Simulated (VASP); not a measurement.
# TaTiN (P4_2/mmc) in VASP: a series of runs, part 2 of 2

VASP 6.6.1.

## (3) Single point, PBE, collinear spin

This run uses another cell than the first one, of 14.45 Å³/atom.

File INCAR:

```
SYSTEM = TaTiN
PREC = Accurate ; ENCUT = 520
EDIFF = 1E-6 ; ISMEAR = 0
SIGMA = 0.1 ; LREAL = .FALSE.
LASPH = .TRUE. ; NELM = 150
ALGO = Normal ; ISIF = 2
LWAVE = .FALSE. ; LCHARG = .FALSE.
ISPIN = 2 ; MAGMOM = -1 1 0 0 0 0
LORBIT = 11 ; LMAXMIX = 4
GGA = PE ; NBANDS = 41
```

File KPOINTS:

```
Automatic mesh
0
G
  6 6 4
  0 0 0
```

File POSCAR:

```
TaTiN
1.0
    3.9016681150      0.0000000000      0.0000000000
    0.0000000000      3.9016681150      0.0000000000
    0.0000000000      0.0000000000      5.6970953200
Ti Ta N
2 2 2
Direct
    0.0000000000      0.0000000000      0.7500000000
    0.0000000000      0.0000000000      0.2500000000
    0.5000000000      0.5000000000      0.0000001908
    0.5000000000      0.5000000000      0.4999998092
    0.5000000000      0.0000000000      0.4999998319
    0.0000000000      0.5000000000      0.0000001681
```

Potentials or basis: VASP PAW PBE potentials, release 64 (Ti_sv, Ta_pv, N).

Command:

```sh
$ cat potpaw_PBE.64/Ti_sv/POTCAR potpaw_PBE.64/Ta_pv/POTCAR potpaw_PBE.64/N/POTCAR > POTCAR
$ mpirun -np 1 vasp_std > vasp.out
```

OUTCAR:

```text
SYSTEM = TaTiN
   PREC = Accurate
   ENCUT = 520
   EDIFF = 1E-6
   ISMEAR = 0
   LREAL = .FALSE.
   LASPH = .TRUE.
   NELM = 150
   ISIF = 2
   ISPIN = 2
   LORBIT = 11
   GGA = PE

 ion  position               nearest neighbor table
   1  0.000  0.000  0.750-   2 2.85   2 2.85   4 3.10   3 3.10   3 3.10   4 3.10   3 3.10   4 3.10
                             3 3.10   4 3.10
   2  0.000  0.000  0.250-   1 2.85   1 2.85   4 3.10   3 3.10   3 3.10   4 3.10   3 3.10   4 3.10
                             3 3.10   4 3.10
   3  0.500  0.500  0.000-   6 1.95   6 1.95   4 2.85   4 2.85   2 3.10   2 3.10   2 3.10   2 3.10
                             1 3.10   1 3.10   1 3.10   1 3.10
   4  0.500  0.500  0.500-   5 1.95   5 1.95   3 2.85   3 2.85   2 3.10   2 3.10   2 3.10   2 3.10
                             1 3.10   1 3.10   1 3.10   1 3.10
   5  0.500  0.000  0.500-   4 1.95   4 1.95
   6  0.000  0.500  0.000-   3 1.95   3 1.95

  LATTYP: Found a simple tetragonal cell.
 ALAT       =     3.9016681150
 C/A-ratio  =     1.4601691256

  Lattice vectors:

 A1 = (   3.9016681150,   0.0000000000,   0.0000000000)
 A2 = (   0.0000000000,   3.9016681150,   0.0000000000)
 A3 = (   0.0000000000,   0.0000000000,   5.6970953200)

Analysis of symmetry for initial positions (statically):
=====================================================================
 Subroutine PRICEL returns:
 Original cell was already a primitive cell.

 Routine SETGRP: Setting up the symmetry group for a
 simple tetragonal supercell.

 Subroutine GETGRP returns: Found 16 space group operations
 (whereof  8 operations were pure point group operations)
 out of a pool of 16 trial point group operations.

The static configuration has the point symmetry D_2h.
 The point group associated with its full space group is D_4h.

Analysis of symmetry for dynamics (positions and initial velocities):
=====================================================================
 Subroutine PRICEL returns:
 Original cell was already a primitive cell.

 Routine SETGRP: Setting up the symmetry group for a
 simple tetragonal supercell.

 Subroutine GETGRP returns: Found 16 space group operations
 (whereof  8 operations were pure point group operations)
 out of a pool of 16 trial point group operations.

The dynamic configuration has the point symmetry D_2h.
 The point group associated with its full space group is D_4h.

Analysis of structural, dynamic, and magnetic symmetry:
=====================================================================
 Subroutine PRICEL returns:
 Original cell was already a primitive cell.

 Routine SETGRP: Setting up the symmetry group for a
 simple tetragonal supercell.

 Subroutine GETGRP returns: Found 16 space group operations
 (whereof  8 operations were pure point group operations)
 out of a pool of 16 trial point group operations.

The overall configuration has the point symmetry D_2h.
 The point group associated with its full space group is D_4h.

 Subroutine INISYM returns: Found 16 space group operations
 (whereof  8 operations are pure point group operations),
 and found     1 'primitive' translations

----------------------------------------------------------------------------------------

[... 107 lines left out ...]
   ISYM   =      2    0-nonsym 1-usesym 2-fastsym
   POTIM  = 0.5000    time-step for ionic-motion
   TEBEG  =    0.0;   TEEND  =   0.0 temperature during run
   PSTRESS=    0.0 pullay stress
   NELECT =      56.0000    total number of electrons
   NUPDOWN=      -1.0000    fix difference up-down
   EMIN   =  10.00;   EMAX   =-10.00  energy-range for DOS
   EFERMI =   0.00;   METHOD = LEGACY
   ISMEAR =     0;   SIGMA  =   0.10  broadening in eV -4-tet -1-fermi 0-gaus
   EFERMI_NEDOS =   21; number of points for ismear=-14 and -15
   IALGO  =     38    algorithm
   IMIX   =      4    mixing-type and parameters
     AMIX     =   0.40;   BMIX     =  1.00
     AMIX_MAG =   1.60;   BMIX_MAG =  1.00
  volume/ion in A,a.u.               =      14.45        97.54
  Fermi-wavevector in a.u.,A,eV,Ry     =   1.414988  2.673940 27.241468  2.002191
  Thomas-Fermi vector in A             =   2.536473
   LORBIT       =     11    0 simple, 1 ext, 2 COOP (PROOUT), +10 PAW based schemes
   GGA     = PE    functional components
   LHFCALC =     F    Hartree Fock is set to
   AEXX    =    0.0000 exact exchange contribution
   IVDW    =     0    specifies the selected vdW correction
   LEPSILON=     F    determine dielectric tensor
   LRPA    =     F    only Hartree local field effects (RPA)
 spin polarized calculation
 Gauss-broadening in eV      SIGMA  =   0.10
  energy-cutoff  :      520.00
  volume of cell :       86.73
 maximum number of plane-waves:      2360
 NGX is ok and might be reduce to    30
   NGX = 15   NGY = 15   NGZ = 21

 number of electron      56.0000015 magnetization       0.0000000

 number of electron      56.0000015 magnetization      -0.0000000

 Free energy of the ion-electron system (eV)
  ---------------------------------------------------
  ext. energy  EPLUGINS =         0.00000000
  ---------------------------------------------------
  free energy    TOTEN  =       -58.31241056 eV

  energy without entropy =      -58.29899725  energy(sigma->0) =      -58.30570391

 E-fermi :   7.1544     XC(G=0): -11.9263

 val. band max:        7.0992643879   @ k =   0.5000   0.0000   0.5000
 cond. band min:       7.1619125895   @ k =   0.0000   0.0000   0.5000
 fundamental gap:      0.0626482017
 Fermi energy:         7.1543538924

 spin component 1

 k-point     1 :       0.0000    0.0000    0.0000
  band No.  band energies     occupation
      1     -50.1865      1.00000
      2     -50.1347      1.00000
      3     -27.6107      1.00000
      4     -27.4476      1.00000
      5     -27.4476      1.00000
      6     -27.2151      1.00000
[... 1021 lines left out ...]
     39      10.2070      0.00000
     40      10.3980      0.00000

 [... further k-points ...]

 spin component 2

 k-point     1 :       0.0000    0.0000    0.0000
  band No.  band energies     occupation
      1     -50.1865      1.00000
      2     -50.1347      1.00000
      3     -27.6107      1.00000
      4     -27.4476      1.00000
      5     -27.4476      1.00000
      6     -27.2151      1.00000
[... 1021 lines left out ...]
     39      10.2070      0.00000
     40      10.3980      0.00000

 [... further k-points ...]

 [bands above 40 left out]

------------------------ aborting loop because EDIFF is reached ----------------------------------------

  FORCE on cell =-STRESS in cart. coord.  units (eV):
  Direction    XX          YY          ZZ          XY          YZ          ZX
  --------------------------------------------------------------------------------------
  -------------------------------------------------------------------------------------
  Total        0.2607709      0.2607709      0.1589209      0.0000000      0.0000000      0.0000000
  in kB        4.8174317      4.8174317      2.9358742      0.0000000      0.0000000      0.0000000
  external PRESSURE =       4.1902459 kB  Pullay stress =       0.0000000 kB

 VOLUME and BASIS-vectors are now :
 -----------------------------------------------------------------------------
  energy-cutoff  :      520.00
  volume of cell :       86.73
      direct lattice vectors                 reciprocal lattice vectors
     3.901668115  0.000000000  0.000000000     0.256300631  0.000000000  0.000000000
     0.000000000  3.901668115  0.000000000     0.000000000  0.256300631  0.000000000
     0.000000000  0.000000000  5.697095320     0.000000000  0.000000000  0.175528044

 POSITION                                       TOTAL-FORCE (eV/Angst)
 -----------------------------------------------------------------------------------
      0.00000      0.00000      4.27282         0.000000      0.000000      0.000000
      0.00000      0.00000      1.42427         0.000000      0.000000     -0.000000
      1.95083      1.95083      0.00000         0.000000      0.000000      0.000000
      1.95083      1.95083      2.84855         0.000000      0.000000      0.000000
      1.95083      0.00000      2.84855         0.000000      0.000000      0.000000
      0.00000      1.95083      0.00000         0.000000      0.000000      0.000000
 -----------------------------------------------------------------------------------
    total drift:                                0.000000      0.000000      0.000000

  FREE ENERGIE OF THE ION-ELECTRON SYSTEM (eV)
  ---------------------------------------------------
  free  energy   TOTEN  =       -58.3124105635 eV

  energy  without entropy=      -58.2989972486  energy(sigma->0) =      -58.30570391

 total charge

# of ion       s       p       d       tot
------------------------------------------
    1        2.141   6.096   1.915  10.153
    2        2.141   6.096   1.915  10.153
    3        0.374   6.248   2.428   9.050
    4        0.374   6.248   2.428   9.050
    5        1.278   2.452   0.000   3.730
    6        1.278   2.452   0.000   3.730
--------------------------------------------------
tot          7.586  29.593   8.687  45.867

 magnetization (x)

# of ion       s       p       d       tot
------------------------------------------
    1       -0.000  -0.000  -0.000  -0.000
    2        0.000   0.000   0.000   0.000
    3        0.000   0.000   0.000   0.000
    4        0.000   0.000   0.000   0.000
    5        0.000   0.000   0.000   0.000
    6        0.000   0.000   0.000   0.000
--------------------------------------------------
tot          0.000   0.000   0.000   0.000
```

It took 4.6 min on 1 thread of Oxide Virtual Turin-like, shared host; peak memory 0.29 GiB.

Results:

```yaml
Free_energy: -58.3124 eV
Pressure: 0.4 GPa
Band_gap_on_the_k_mesh: zero (filled and empty bands overlap)
Net_moment: 0.00 μB per cell
Valence_electrons_inside_the_program's_atomic_spheres: Ti 10.15; Ta 9.05; N 3.73
```

Caveat: spin-orbit coupling is left out, which moves the levels of the heavy elements.

The gap in the log of VASP goes by the Fermi energy; the results here count the filled bands.